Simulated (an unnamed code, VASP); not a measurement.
TiZn3: VASP beside the unnamed code

INCAR

```
PREC = Accurate
ENCUT = 520
EDIFF = 1E-6
ISMEAR = -1
SIGMA = 0.05
LREAL = F
LASPH = T
NELM = 60
ALGO = Normal
ISIF = 2
LWAVE = F
LCHARG = F
GGA = CA
NBANDS = 32
```

The input KPOINTS:

```
regular mesh
0
Gamma
  9 9 9
```

Contents of POSCAR:

```
TiZn3
1.0
    3.8790556475      0.0000000000      0.0000000000
    0.0000000000      3.8790556475      0.0000000000
    0.0000000000      0.0000000000      3.8790556475
Ti Zn
1 3
Direct
    0.0000000000      0.0000000000      0.0000000000
    0.0000000000      0.5000000000      0.5000000000
    0.5000000000      0.0000000000      0.5000000000
    0.5000000000      0.5000000000      0.0000000000
```

Input for the unnamed code:

```yaml
crystal:
  lattice:
    - [3.8790556475, 0.0, 0.0]
    - [0.0, 3.8790556475, 0.0]
    - [0.0, 0.0, 3.8790556475]
  atoms:
    - { symbol: Ti, position: [0.0, 0.0, 0.0] }
    - { symbol: Zn, position: [0.0, 0.5, 0.5] }
    - { symbol: Zn, position: [0.5, 0.0, 0.5] }
    - { symbol: Zn, position: [0.5, 0.5, 0.0] }
kpoints:
  mp_grid: { grid: [9, 9, 9] }
  band_path:
    path:
      - [0.0, 0.0, 0.0]
      - [0.0, 0.5, 0.0]
      - [0.5, 0.5, 0.0]
      - [0.0, 0.0, 0.0]
      - [0.5, 0.5, 0.5]
      - [0.0, 0.5, 0.0]
      - [0.5, 0.5, 0.5]
      - [0.5, 0.5, 0.0]
    npoints: 5
scf:
  occupations: { method: fermi_dirac, width: 0.05 }
hamiltonian:
  xc: lda
  pseudopotentials: { kind: all_electron, lapw: { basis_error: 0.001 } }
output:
  forces: true
  stress: true
  eigenvalues: true
```

Change from the starting cell: volume scaled by 0.96.

Alike in both runs: task single point; functional LDA; k mesh 9 × 9 × 9; occupations fermi-dirac, width 0.05 eV; no spin polarisation.

```csv
,VASP,unnamed code
version,VASP 6.6.1,unnamed code
potentials or method,"VASP PAW LDA potentials, release 64 (Ti_sv, Zn), cutoff 520 eV","all-electron LAPW, scalar-relativistic"
```

|  | VASP | unnamed code | unnamed code less VASP |
| --- | --- | --- | --- |
| pressure (GPa) | -5.8 | -6.4 | -0.55 |

LDA's correlation is that of Perdew and Zunger in VASP and of Perdew and Wang (1992) in the unnamed code. The unnamed code ran all-electron here, and VASP with PAW potentials.

Cost of the runs:

- unnamed code: 22 s of wall time on 1 thread of an Intel Xeon 6975P-C (Granite Rapids), started by `dft run input.yaml --threads 1 --pin off --max-ram 4096MiB --backend cpu --events-out ev --progress --plain --runs-dir out`.

Each run was timed once on a host shared with other jobs, which can slow it. A time includes anything else that the run computed. The unnamed code was a development build. These times show the scale of the cost.
